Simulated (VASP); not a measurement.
# Al (P-3m1) in VASP: single point with LDA

Aim: the single point of Al with LDA.

Everything below comes from runs of VASP 6.6.1. Logs are shortened: lines on timing, memory, paths and dates and some standing lists are left out, and cuts for length are marked.

## 1. The cell of the first run

The structure is trigonal, space group P-3m1 (No. 164). The conventional cell has a = 4.297 Å, b = 4.297 Å, c = 7.013 Å, α = 90.00°, β = 90.00°, γ = 120.00°. Within 4.1 Å of Al (site symmetry 3m) lie 3 Al at 3.15 Å.

## 2. Single point, LDA

Contents of INCAR:

```
SYSTEM = Al
ALGO = Normal ; EDIFF = 1E-6
ENCUT = 500 ; GGA = CA
GGA_COMPAT = .FALSE. ; ISIF = 2
ISMEAR = 1 ; LASPH = .TRUE.
LCHARG = .FALSE. ; LREAL = .FALSE.
LWAVE = .FALSE. ; NBANDS = 10
NELM = 120 ; PREC = Accurate
SIGMA = 0.15
```

Contents of KPOINTS:

```
k-points
0
G
  6 6 4
  0 0 0
```

Contents of POSCAR:

```
Al
1.0
    4.2970000000      0.0000000000      0.0000000000
   -2.1485000000      3.7213110000      0.0000000000
    0.0000000000      0.0000000000      7.0130000000
Al
2
Direct
    0.3333333333      0.6666666667      0.6387000000
    0.6666666667      0.3333333333      0.3613000000
```

Potentials or basis: VASP PAW LDA potentials, release 64 (Al).

On the command line:

```
$ cat potpaw_LDA.64/Al/POTCAR > POTCAR
$ mpirun -np 1 vasp_std > vasp.out
```

OUTCAR:

```text
SYSTEM = Al
   EDIFF = 1E-6
   ENCUT = 500
   GGA = CA
   ISIF = 2
   ISMEAR = 1
   LASPH = .TRUE.
   LREAL = .FALSE.
   NELM = 120
   PREC = Accurate

 ion  position               nearest neighbor table
   1  0.333  0.667  0.639-   2 3.15   2 3.15   2 3.15
   2  0.667  0.333  0.361-   1 3.15   1 3.15   1 3.15

  LATTYP: Found a hexagonal cell.
 ALAT       =     4.2970000000
 C/A-ratio  =     1.6320688853

  Lattice vectors:

 A1 = (   4.2970000000,   0.0000000000,   0.0000000000)
 A2 = (  -2.1485000000,   3.7213110000,   0.0000000000)
 A3 = (   0.0000000000,   0.0000000000,   7.0130000000)

Analysis of symmetry for initial positions (statically):
=====================================================================
 Subroutine PRICEL returns:
 Original cell was already a primitive cell.

 Routine SETGRP: Setting up the symmetry group for a
 hexagonal supercell.

 Subroutine GETGRP returns: Found 12 space group operations
 (whereof 12 operations were pure point group operations)
 out of a pool of 24 trial point group operations.

The static configuration has the point symmetry D_3d.

Analysis of symmetry for dynamics (positions and initial velocities):
=====================================================================
 Subroutine PRICEL returns:
 Original cell was already a primitive cell.

 Routine SETGRP: Setting up the symmetry group for a
 hexagonal supercell.

 Subroutine GETGRP returns: Found 12 space group operations
 (whereof 12 operations were pure point group operations)
 out of a pool of 24 trial point group operations.

The dynamic configuration has the point symmetry D_3d.

 Subroutine INISYM returns: Found 12 space group operations
 (whereof 12 operations are pure point group operations),
 and found     1 'primitive' translations

----------------------------------------------------------------------------------------

                                     Primitive cell

  volume of cell :     112.1412

  direct lattice vectors                    reciprocal lattice vectors
     4.297000000  0.000000000  0.000000000     0.232720503  0.134361251  0.000000000
    -2.148500000  3.721311000  0.000000000     0.000000000  0.268722501  0.000000000
     0.000000000  0.000000000  7.013000000     0.000000000  0.000000000  0.142592329

  length of vectors
     4.297000000  4.296999861  7.013000000     0.268722493  0.268722501  0.142592329

  position of ions in fractional coordinates (direct lattice)
     0.333333333  0.666666667  0.638700000
     0.666666667  0.333333333  0.361300000
[... 83 lines left out ...]
   ISYM   =      2    0-nonsym 1-usesym 2-fastsym
   POTIM  = 0.5000    time-step for ionic-motion
   TEBEG  =    0.0;   TEEND  =   0.0 temperature during run
   PSTRESS=    0.0 pullay stress
   NELECT =       6.0000    total number of electrons
   NUPDOWN=      -1.0000    fix difference up-down
   EMIN   =  10.00;   EMAX   =-10.00  energy-range for DOS
   EFERMI =   0.00;   METHOD = LEGACY
   ISMEAR =     1;   SIGMA  =   0.15  broadening in eV -4-tet -1-fermi 0-gaus
   EFERMI_NEDOS =   21; number of points for ismear=-14 and -15
   IALGO  =     38    algorithm
   IMIX   =      4    mixing-type and parameters
     AMIX     =   0.40;   BMIX     =  1.00
     AMIX_MAG =   1.60;   BMIX_MAG =  1.00
  volume/ion in A,a.u.               =      56.07       378.38
  Fermi-wavevector in a.u.,A,eV,Ry     =   0.616884  1.165742  5.177641  0.380546
  Thomas-Fermi vector in A             =   1.674772
   LORBIT       =      0    0 simple, 1 ext, 2 COOP (PROOUT), +10 PAW based schemes
   GGA     = CA    functional components
   LHFCALC =     F    Hartree Fock is set to
   AEXX    =    0.0000 exact exchange contribution
   IVDW    =     0    specifies the selected vdW correction
   LEPSILON=     F    determine dielectric tensor
   LRPA    =     F    only Hartree local field effects (RPA)
 non-spin polarized calculation
 Methfessel and Paxton  Order N= 1 SIGMA  =   0.15
  energy-cutoff  :      500.00
  volume of cell :      112.14
 maximum number of plane-waves:      2864
 NGX is ok and might be reduce to    32

 number of electron       6.0000000 magnetization

 Free energy of the ion-electron system (eV)
  ---------------------------------------------------
  ext. energy  EPLUGINS =         0.00000000
  ---------------------------------------------------
  free energy    TOTEN  =        -4.76991825 eV

  energy without entropy =       -4.75989541  energy(sigma->0) =       -4.76657730

 E-fermi :  -0.2139     XC(G=0):  -6.0887

 val. band max:       -0.2277211665   @ k =   0.3333   0.1667   0.2500
 cond. band min:      -0.1754913440   @ k =   0.3333   0.3333   0.5000
 fundamental gap:      0.0522298225
 Fermi energy:        -0.2139343118

 k-point     1 :       0.0000    0.0000    0.0000
  band No.  band energies     occupation
      1      -6.5694      2.00000
      2      -3.0853      2.00000
      3      -0.3428      2.00727
      4       2.3424     -0.00000
      5       2.3424     -0.00000
      6       4.0340      0.00000
      7       4.0833      0.00000
      8       4.0833      0.00000
      9       5.9843      0.00000
     10       6.7308      0.00000
[... 287 lines left out ...]
 k-point    24 :       0.3333    0.3333    0.5000
  band No.  band energies     occupation
      1      -3.9397      2.00000
      2      -3.9397      2.00000
      3      -1.2068      2.00000
      4      -0.1755      0.58162
      5      -0.1755      0.58162
      6       1.6372     -0.00000
      7       4.2698      0.00000
      8       4.2698      0.00000
      9       6.5628      0.00000
     10       6.5628      0.00000

------------------------ aborting loop because EDIFF is reached ----------------------------------------

  FORCE on cell =-STRESS in cart. coord.  units (eV):
  Direction    XX          YY          ZZ          XY          YZ          ZX
  --------------------------------------------------------------------------------------
  -------------------------------------------------------------------------------------
  Total       -3.4529443     -3.4529440     -2.7396112      0.0000000      0.0000000      0.0000000
  in kB      -49.3327120    -49.3327078    -39.1412192      0.0000000      0.0000000      0.0000000
  external PRESSURE =     -45.9355463 kB  Pullay stress =       0.0000000 kB

 VOLUME and BASIS-vectors are now :
 -----------------------------------------------------------------------------
  energy-cutoff  :      500.00
  volume of cell :      112.14
      direct lattice vectors                 reciprocal lattice vectors
     4.297000000  0.000000000  0.000000000     0.232720503  0.134361251  0.000000000
    -2.148500000  3.721311000  0.000000000     0.000000000  0.268722501  0.000000000
     0.000000000  0.000000000  7.013000000     0.000000000  0.000000000  0.142592329

 POSITION                                       TOTAL-FORCE (eV/Angst)
 -----------------------------------------------------------------------------------
     -0.00000      2.48087      4.47920         0.000000     -0.000000     -1.145526
      2.14850      1.24044      2.53380        -0.000000      0.000000      1.145526
 -----------------------------------------------------------------------------------
    total drift:                                0.000000      0.000000      0.000000

  FREE ENERGIE OF THE ION-ELECTRON SYSTEM (eV)
  ---------------------------------------------------
  free  energy   TOTEN  =        -4.7699182530 eV

  energy  without entropy=       -4.7598954086  energy(sigma->0) =       -4.76657730
```

stdout:

```text
POSCAR found type information on POSCAR Al
 POSCAR found :  1 types and       2 ions
 scaLAPACK will be used
 LDA part: xc-table for (Slater(with rela. corr.)+CA(PZ))
 , standard interpolation
 POSCAR, INCAR and KPOINTS ok, starting setup
 FFT: planning ... GRIDC
 FFT: planning ... GRID_SOFT
 FFT: planning ... GRID
 WAVECAR not read
 entering main loop
```

It took 20 s on 1 thread of Intel Xeon 8481C, shared host; peak memory 0.18 GiB.

What came out:

```yaml
Free_energy: -4.7699 eV
Pressure: -4.6 GPa
Largest_force: 1.146 eV/Å
Band_gap_on_the_k_mesh: zero (bands 3 and 4 overlap by 1.27 eV)
```

Forces on the atoms (eV/Å):
```
Al   0.000  0.000 -1.146
Al   0.000  0.000  1.146
```

Stress tensor (GPa, compression positive):
```
-4.93  0.00  0.00
 0.00 -4.93  0.00
 0.00  0.00 -3.91
```

Levels at points of the mesh, in eV from the Fermi level:
| k point | band 1 | band 2 | band 3 | band 4 | band 5 | band 6 | band 7 | band 8 |
| --- | --- | --- | --- | --- | --- | --- | --- | --- |
| (0.00, 0.00, 0.00) | -6.36 | -2.87 | -0.13 | 2.56 | 2.56 | 4.25 | 4.30 | 4.30 |
| (0.50, 0.00, 0.00) | -4.51 | -3.42 | -0.56 | 0.42 | 1.14 | 2.30 | 2.67 | 3.99 |
| (0.00, 0.00, 0.50) | -6.30 | -3.27 | 1.23 | 2.58 | 2.58 | 3.12 | 4.29 | 4.29 |
| (0.50, 0.00, 0.50) | -4.47 | -3.40 | -0.87 | 0.09 | 1.18 | 3.01 | 3.21 | 4.23 |

Caveat: the cell stands under tension; forces of over 1 eV/Å act on the atoms, so gaps and moduli don't describe the material at rest.

The gap in the log of VASP goes by the Fermi energy; the results here count the filled bands.